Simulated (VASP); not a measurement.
Wanted: the native input for a VASP 6.6.1 run.

```yaml
Task: single point
Functional: PBE
Potentials_or_basis: VASP PAW PBE potentials, release 64 (Ta_pv, W_sv)
Cutoff: 500 eV
k_mesh: 12 × 12 × 4
Occupations: tetrahedron
Spin: no spin polarisation
Dipole_correction: no
Further_INCAR_settings: ALGO = Normal; EDIFF = 1e-06; NBANDS = 50
```

The structure of TaW5 lies in POSCAR:

```
TaW5
1.0
    3.1991982944      0.0000000000      0.0000000000
    0.0000000000      3.1991982944      0.0000000000
    0.0000000000      0.0000000000      9.6322972306
Ta W
1 5
Direct
    0.5000000000      0.5000000000      0.5000000000
    0.0000000000      0.0000000000      0.0000000000
    0.5000000000      0.5000000000      0.1653039312
    0.0000000000      0.0000000000      0.3284744899
    0.0000000000      0.0000000000      0.6715255101
    0.5000000000      0.5000000000      0.8346960688
```

These files were run (other wordings do the same):

INCAR

```
SYSTEM = TaW5
PREC = Accurate ; ENCUT = 500
EDIFF = 1E-6 ; ISMEAR = -5
SIGMA = 0.15 ; LREAL = .False.
LASPH = .True. ; NELM = 120
ALGO = Normal ; ISIF = 2
LWAVE = .False. ; LCHARG = .False.
GGA = PE ; NBANDS = 50
GGA_COMPAT = .False.
```

KPOINTS

```
regular mesh
0
Gamma
  12 12 4
  0 0 0
```

Potentials or basis: VASP PAW PBE potentials, release 64 (Ta_pv, W_sv).

Launch:

```console
$ cat potpaw_PBE.64/Ta_pv/POTCAR potpaw_PBE.64/W_sv/POTCAR > POTCAR
$ mpirun -np 1 vasp_std > vasp.out
```

Results of the run:

* Pressure: 0.5 GPa
* Largest force: 0.014 eV/Å
* Band gap on the k mesh: zero (an odd number of electrons rules out a gap without spin polarisation)

Caveat: spin-orbit coupling is left out, which moves the levels of the heavy elements; tetrahedron occupations give inexact forces and stress in metals.

Run time: 10 min on 1 thread of Oxide Virtual Turin-like Processor (shared host), peak memory 0.38 GiB.
